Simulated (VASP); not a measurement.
# Si17W9 (a cell with a defect) in VASP: single point with PBE

Aim: the single point of Si17W9 (a cell with a defect) with PBE.

Everything below comes from runs of VASP 6.6.1. Logs are shortened: lines on timing, memory, paths and dates and some standing lists are left out, and cuts for length are marked.

### 1 The cell of the first run

The cell holds a defect, 26 atoms: a = 7.867 Å, b = 7.899 Å, c = 7.899 Å, α = 75.64°, β = 60.13°, γ = 60.13°.

### 2 Single point, PBE (atoms taken out, then relaxed in part)

Contents of INCAR:

```
PREC     = Accurate       # precision mode
ENCUT    = 520            # plane-wave cutoff, eV
EDIFF    = 1E-7           # SCF threshold, eV
ISMEAR   = 0              # smearing method
SIGMA    = 0.1            # smearing width, eV
LREAL    = Auto         
LASPH    = T              # aspherical terms in the spheres
NELM     = 60             # most SCF steps
ALGO     = Fast           # electronic algorithm
ISIF     = 2              # what is computed and relaxed
LWAVE    = F              # write WAVECAR
LCHARG   = F              # write CHGCAR
GGA      = PE             # functional
NBANDS   = 116            # bands
```

Contents of KPOINTS:

```
regular mesh
0
Gamma
  4 4 4
```

Contents of POSCAR:

```
Si17W9
1.0
    0.0000000000      0.0000000000     -7.8668278230
   -4.8434929727     -4.8434929727     -3.9334139115
   -4.8434929727      4.8434929727     -3.9334139115
Si W
17 9
Direct
    0.6682223972      0.3333333333      0.6671735690
    0.3353959663      0.3333333333      0.3328264310
    0.9978589244      0.0073301108      0.3260032225
    0.6682223972      0.0005069024      1.0000000000
    0.3238621470      0.0073301108      0.6739967775
    0.9978589244      0.6593365559      0.6739967775
    0.6718557019      0.6593365559      0.3260032225
    0.3353959663      0.6661597643      0.0000000000
    0.0036047005      0.6535529240      1.0000000000
    0.6663527814      0.6671174422      0.6662158911
    0.3325686726      0.6671174422      0.3337841089
    0.0036047005      0.3333333333      0.3202195907
    0.6846908554      0.3333333333      0.0000000000
    0.3238242912      0.3333333333      0.6797804093
    0.0001368903      0.9995492245      0.6662158911
    0.6663527814      0.9995492245      0.3337841089
    0.3238242912      1.0131137427      0.0000000000
    0.6580256349      0.6766837272      0.0000000000
    0.3332908987      0.6681071600      0.6652261734
   -0.0014829279      0.6681071600      0.3347738266
    0.6580256349      0.3333333333      0.3433503939
    0.3456417606      0.3333333333      0.0000000000
    0.0013760288      0.3333333333      0.6566496061
    0.6680647253      0.9985595067      0.6652261734
    0.3332908987      0.9985595067      0.3347738266
    1.0013760288      0.9899829394      1.0000000000
```

Potentials or basis: VASP PAW PBE potentials, release 64 (Si, W_sv).

Launch:

```
cat potpaw_PBE.64/Si/POTCAR potpaw_PBE.64/W_sv/POTCAR > POTCAR
mpirun -np 1 vasp_std > vasp.out
```

OUTCAR:

```text
PREC = Accurate
   ENCUT = 520
   EDIFF = 1E-7
   ISMEAR = 0
   LREAL = Auto
   LASPH = T
   NELM = 60
   ISIF = 2
   GGA = PE

 ion  position               nearest neighbor table
   1  0.668  0.333  0.667-  23 2.58  22 2.59  21 2.60  15 2.63  10 2.63  24 2.65  19 2.65  14 2.66
                            13 2.70  12 2.70
   2  0.335  0.333  0.333-  21 2.58  22 2.59  23 2.60  16 2.63  11 2.63  25 2.65  20 2.65  12 2.66
                            13 2.70  14 2.70
   3  0.998  0.007  0.326-  12 2.59  17 2.59  26 2.60  21 2.60  16 2.61  25 2.64  20 2.66  24 2.66
                            15 2.68  11 2.68
   4  0.668  0.001  0.000-  26 2.58  22 2.59  18 2.60  16 2.63  15 2.63  25 2.65  24 2.65  17 2.66
                            13 2.70   9 2.70
   5  0.324  0.007  0.674-  14 2.59  17 2.59  26 2.60  23 2.60  15 2.61  24 2.64  19 2.66  25 2.66
                            10 2.68  16 2.68
   6  0.998  0.659  0.674-   9 2.59  14 2.59  18 2.60  23 2.60  10 2.61  19 2.64  24 2.66  20 2.66
                            15 2.68  11 2.68
   7  0.672  0.659  0.326-   9 2.59  12 2.59  18 2.60  21 2.60  11 2.61  20 2.64  25 2.66  19 2.66
                            10 2.68  16 2.68
   8  0.335  0.666  0.000-  18 2.58  22 2.59  26 2.60  10 2.63  11 2.63  19 2.65  20 2.65   9 2.66
                            13 2.70  17 2.70
   9  0.004  0.654  0.000-   7 2.59   6 2.59  22 2.62  18 2.63  26 2.65  19 2.65  20 2.65   8 2.66
[... 21 lines left out ...]
  20  0.999  0.668  0.335-  11 2.62  16 2.62  10 2.62   7 2.64   8 2.65   2 2.65   9 2.65  12 2.65
                             3 2.66   6 2.66  26 3.18  23 3.18  24 3.20  22 3.24
  21  0.658  0.333  0.343-   2 2.58   3 2.60   7 2.60   1 2.60  13 2.61  16 2.62  11 2.62  12 2.63
                            14 2.65  24 3.18  19 3.18  26 3.33  18 3.33
  22  0.346  0.333  0.000-   4 2.59   1 2.59   2 2.59   8 2.59  17 2.62  14 2.62  12 2.62   9 2.62
                            13 2.67  24 3.24  25 3.24  19 3.24  20 3.24
  23  0.001  0.333  0.657-   1 2.58   5 2.60   6 2.60   2 2.60  13 2.61  15 2.62  10 2.62  14 2.63
                            12 2.65  25 3.18  20 3.18  26 3.33  18 3.33
  24  0.668  0.999  0.665-  15 2.62  16 2.62  10 2.62   5 2.64   1 2.65   4 2.65  17 2.65  14 2.65
                             6 2.66   3 2.66  18 3.18  21 3.18  20 3.20  22 3.24
  25  0.333  0.999  0.335-  16 2.62  11 2.62  15 2.62   3 2.64   4 2.65   2 2.65  17 2.65  12 2.65
                             7 2.66   5 2.66  18 3.18  23 3.18  19 3.20  22 3.24
  26  0.001  0.990  0.000-   4 2.58   3 2.60   5 2.60   8 2.60  13 2.61  15 2.62  16 2.62  17 2.63
                             9 2.65  19 3.18  20 3.18  21 3.33  23 3.33

  LATTYP: Found a body centered tetragonal cell.
 ALAT       =     9.6869859454
 C/A-ratio  =     0.8121027394

  Lattice vectors:

 A1 = (  -4.8434929727,  -4.8434929727,   3.9334139115)
 A2 = (   4.8434929727,   4.8434929727,   3.9334139115)
 A3 = (  -4.8434929727,   4.8434929727,  -3.9334139115)

Analysis of symmetry for initial positions (statically):
=====================================================================
 Subroutine PRICEL returns:
 Original cell was already a primitive cell.

 Routine SETGRP: Setting up the symmetry group for a
 body centered tetragonal supercell.

 Subroutine GETGRP returns: Found  8 space group operations
 (whereof  2 operations were pure point group operations)
 out of a pool of 16 trial point group operations.

The static configuration has the point symmetry C_1h.
 The point group associated with its full space group is C_4v.

Analysis of symmetry for dynamics (positions and initial velocities):
=====================================================================
 Subroutine PRICEL returns:
 Original cell was already a primitive cell.

 Routine SETGRP: Setting up the symmetry group for a
 body centered tetragonal supercell.

 Subroutine GETGRP returns: Found  8 space group operations
 (whereof  2 operations were pure point group operations)
 out of a pool of 16 trial point group operations.

The dynamic configuration has the point symmetry C_1h.
 The point group associated with its full space group is C_4v.

 Subroutine INISYM returns: Found  8 space group operations
 (whereof  2 operations are pure point group operations),
 and found     1 'primitive' translations

----------------------------------------------------------------------------------------

                                     Primitive cell

  volume of cell :     369.1025

  direct lattice vectors                    reciprocal lattice vectors
     0.000000000  0.000000000 -7.866827823     0.103231284  0.000000000 -0.127116040
    -4.843492973 -4.843492973 -3.933413912    -0.103231284 -0.103231284  0.000000000
    -4.843492973  4.843492973 -3.933413912    -0.103231284  0.103231284  0.000000000

  length of vectors
     7.866827823  7.898771636  7.898771636     0.163753430  0.145991082  0.145991082

  position of ions in fractional coordinates (direct lattice)
     0.668222397  0.333333333  0.667173569
     0.335395966  0.333333333  0.332826431
     0.997858924  0.007330111  0.326003222
     0.668222397  0.000506902  0.000000000
     0.323862147  0.007330111  0.673996778
     0.997858924  0.659336556  0.673996778
[... 18 lines left out ...]
     0.333290899  0.998559507  0.334773827
     0.001376029  0.989982939  0.000000000

  ion indices of the primitive-cell ions
   primitive index   ion index
                 1           1
                 2           2
                 3           3
                 4           4
                 5           5
                 6           6
[... 18 lines left out ...]
                25          25
                26          26

----------------------------------------------------------------------------------------

 KPOINTS: regular mesh

Automatic generation of k-mesh.
 Grid dimensions read from file:
 generate k-points for:    4    4    4

 Generating k-lattice:

  Cartesian coordinates                     Fractional coordinates (reciprocal lattice)
     0.025807821  0.000000000 -0.031779010     0.250000000 -0.000000000 -0.000000000
    -0.025807821 -0.025807821  0.000000000     0.000000000  0.250000000  0.000000000
    -0.025807821  0.025807821  0.000000000     0.000000000  0.000000000  0.250000000

  Length of vectors
     0.040938357  0.036497771  0.036497771

  Shift w.r.t. Gamma in fractional coordinates (k-lattice)
     0.000000000  0.000000000  0.000000000

 Subroutine IBZKPT returns following result:
 ===========================================

 Found     13 irreducible k-points:

 Following reciprocal coordinates:
            Coordinates               Weight
  0.000000  0.000000  0.000000      1.000000
  0.250000  0.000000  0.000000      8.000000
  0.500000  0.000000  0.000000      4.000000
  0.000000  0.250000  0.000000      4.000000
  0.500000  0.250000  0.000000      8.000000
 -0.250000  0.250000  0.000000     16.000000
  0.000000  0.500000  0.000000      2.000000
  0.000000  0.250000  0.250000      4.000000
  0.500000  0.250000  0.250000      2.000000
 -0.250000  0.250000  0.250000      8.000000
  0.000000  0.500000  0.250000      4.000000
  0.500000 -0.250000  0.250000      2.000000
  0.000000  0.500000  0.500000      1.000000
   k-points           NKPTS =     13   k-points in BZ     NKDIM =     13   number of bands    NBANDS=    116
   number of dos      NEDOS =    301   number of ions     NIONS =     26
   total plane-waves  NPLWV = 216000
   dimension x,y,z NGX =    60 NGY =   60 NGZ =   60
   dimension x,y,z NGXF=   120 NGYF=  120 NGZF=  120
   ions per type =              17   9
   NGX,Y,Z   is equivalent  to a cutoff of  12.68, 12.63, 12.63 a.u.
   NGXF,Y,Z  is equivalent  to a cutoff of  25.36, 25.26, 25.26 a.u.
 SYSTEM =  unknown system
   PREC   = accura    normal or accurate (medium, high low for compatibility)
   ISTART =      0    job   : 0-new  1-cont  2-samecut
   ICHARG =      2    charge: 1-file 2-atom 10-const
   ISPIN  =      1    spin polarized calculation?
   LNONCOLLINEAR =      F non collinear calculations
   LSORBIT =      F    spin-orbit coupling
   LASPH  =      T    aspherical Exc in radial PAW
   ENCUT  =  520.0 eV  38.22 Ry    6.18 a.u.  14.63 14.69 14.69*2*pi/ulx,y,z
   NELM   =     60;   NELMIN=  2; NELMDL= -5     # of ELM steps
   EDIFF  = 0.1E-06   stopping-criterion for ELM
   LREAL  =      T    real-space projection
   EDIFFG = 0.1E-05   stopping-criterion for IOM
   NSW    =      0    number of steps for IOM
   IBRION =     -1    ionic relax: 0-MD 1-quasi-New 2-CG
   NFREE  =      0    steps in history (QN), initial steepest desc. (CG)
   ISIF   =      2    stress and relaxation
   ISYM   =      2    0-nonsym 1-usesym 2-fastsym
   POTIM  = 0.5000    time-step for ionic-motion
   TEBEG  =    0.0;   TEEND  =   0.0 temperature during run
   PSTRESS=    0.0 pullay stress
   NELECT =     194.0000    total number of electrons
   NUPDOWN=      -1.0000    fix difference up-down
   EMIN   =  10.00;   EMAX   =-10.00  energy-range for DOS
   EFERMI =   0.00;   METHOD = LEGACY
   ISMEAR =     0;   SIGMA  =   0.10  broadening in eV -4-tet -1-fermi 0-gaus
   EFERMI_NEDOS =   21; number of points for ismear=-14 and -15
   IALGO  =     68    algorithm
   IMIX   =      4    mixing-type and parameters
     AMIX     =   0.40;   BMIX     =  1.00
     AMIX_MAG =   1.60;   BMIX_MAG =  1.00
  volume/ion in A,a.u.               =      14.20        95.80
  Fermi-wavevector in a.u.,A,eV,Ry     =   1.321173  2.496655 23.748949  1.745499
  Thomas-Fermi vector in A             =   2.450946
   LORBIT       =      0    0 simple, 1 ext, 2 COOP (PROOUT), +10 PAW based schemes
   GGA     = PE    functional components
   LHFCALC =     F    Hartree Fock is set to
   AEXX    =    0.0000 exact exchange contribution
   IVDW    =     0    specifies the selected vdW correction
   LEPSILON=     F    determine dielectric tensor
   LRPA    =     F    only Hartree local field effects (RPA)
 non-spin polarized calculation
 RMM-DIIS sequential band-by-band and
 Gauss-broadening in eV      SIGMA  =   0.10
  energy-cutoff  :      520.00
  volume of cell :      369.10
 maximum number of plane-waves:      9955
 NGX is ok and might be reduce to    60

 number of electron     194.0000000 magnetization

 Free energy of the ion-electron system (eV)
  ---------------------------------------------------
  ext. energy  EPLUGINS =         0.00000000
  ---------------------------------------------------
  free energy    TOTEN  =      -215.47165695 eV

  energy without entropy =     -215.41558955  energy(sigma->0) =     -215.44362325

 E-fermi :  10.7249     XC(G=0): -12.2838

 val. band max:       10.7218318296   @ k =   0.5000   0.2500   0.0000
 cond. band min:      10.7406172243   @ k =   0.0000   0.2500   0.0000
 fundamental gap:      0.0187853947
 Fermi energy:        10.7249145841

 k-point     1 :       0.0000    0.0000    0.0000
  band No.  band energies     occupation
      1     -62.8938      2.00000
      2     -62.8935      2.00000
      3     -62.8898      2.00000
      4     -62.8898      2.00000
      5     -62.7812      2.00000
      6     -62.7791      2.00000
[... 1445 lines left out ...]
    108      12.7887      0.00000
    109      12.8728      0.00000
 [bands above 109 left out]

------------------------ aborting loop because EDIFF is reached ----------------------------------------

  FORCE on cell =-STRESS in cart. coord.  units (eV):
  Direction    XX          YY          ZZ          XY          YZ          ZX
  --------------------------------------------------------------------------------------
  -------------------------------------------------------------------------------------
  Total       -6.8581221     -6.8581221      6.6616511      0.0000000      0.0000000      0.0000000
  in kB      -29.7693124    -29.7693124     28.9164834      0.0000000      0.0000000      0.0000000
  external PRESSURE =     -10.2073805 kB  Pullay stress =       0.0000000 kB

 VOLUME and BASIS-vectors are now :
 -----------------------------------------------------------------------------
  energy-cutoff  :      520.00
  volume of cell :      369.10
      direct lattice vectors                 reciprocal lattice vectors
     0.000000000  0.000000000 -7.866827823     0.103231284  0.000000000 -0.127116040
    -4.843492973 -4.843492973 -3.933413912    -0.103231284 -0.103231284  0.000000000
    -4.843492973  4.843492973 -3.933413912    -0.103231284  0.103231284  0.000000000

 POSITION                                       TOTAL-FORCE (eV/Angst)
 -----------------------------------------------------------------------------------
     -4.84595      1.61695     -9.19220         0.002528     -0.002528     -0.004769
     -3.22654     -0.00246     -5.25878        -0.002528      0.002528     -0.004769
     -1.61450      1.54349     -9.16112        -0.000000      0.004608     -0.006197
     -0.00246     -0.00246     -5.25878         0.002528      0.002528     -0.004769
     -3.30000      3.22900     -5.22771         0.004608     -0.000000     -0.006197
     -6.45799      0.07101    -13.09454        -0.000000     -0.004608     -0.006197
[... 18 lines left out ...]
     -6.45799     -3.21504     -7.86649        -0.000000      0.018349     -0.006115
     -4.79498     -4.79498     -3.90484        -0.001289     -0.001289     -0.001846
 -----------------------------------------------------------------------------------
    total drift:                               -0.000001      0.000002      0.009116

  FREE ENERGIE OF THE ION-ELECTRON SYSTEM (eV)
  ---------------------------------------------------
  free  energy   TOTEN  =      -215.4716569510 eV

  energy  without entropy=     -215.4155895520  energy(sigma->0) =     -215.44362325
```

Wall time 51 min (1 thread of Oxide Virtual Turin-like, shared host); peak memory 0.66 GiB.

Results:

```yaml
Free_energy: -215.4717 eV
Pressure: -1.0 GPa
Largest_force: 0.019 eV/Å
Band_gap_on_the_k_mesh: zero (bands 97 and 98 overlap by 0.73 eV)
```

Forces in eV/Å, atoms in the order of the input:
```
Si   0.003 -0.003 -0.005
Si  -0.003  0.003 -0.005
Si   0.000  0.005 -0.006
Si   0.003  0.003 -0.005
Si   0.005  0.000 -0.006
Si   0.000 -0.005 -0.006
Si  -0.005  0.000 -0.006
Si  -0.003 -0.003 -0.005
Si   0.002  0.002  0.011
Si   0.000  0.008  0.006
Si   0.008  0.000  0.006
Si   0.002 -0.002  0.011
Si   0.000  0.000  0.002
Si  -0.002  0.002  0.011
Si  -0.008  0.000  0.006
Si   0.000 -0.008  0.006
Si  -0.002 -0.002  0.011
W    0.001  0.001 -0.002
W    0.000 -0.018 -0.006
W   -0.018  0.000 -0.006
W    0.001 -0.001 -0.002
W    0.000  0.000  0.007
W   -0.001  0.001 -0.002
W    0.018  0.000 -0.006
W    0.000  0.018 -0.006
W   -0.001 -0.001 -0.002
```

Stress tensor (GPa, compression positive):
```
-2.98  0.00  0.00
 0.00 -2.98  0.00
 0.00  0.00  2.89
```

Caveat: the cell differs from its parent crystal (atoms taken out, then relaxed in part); spin-orbit coupling is left out, which moves the levels of the heavy elements.
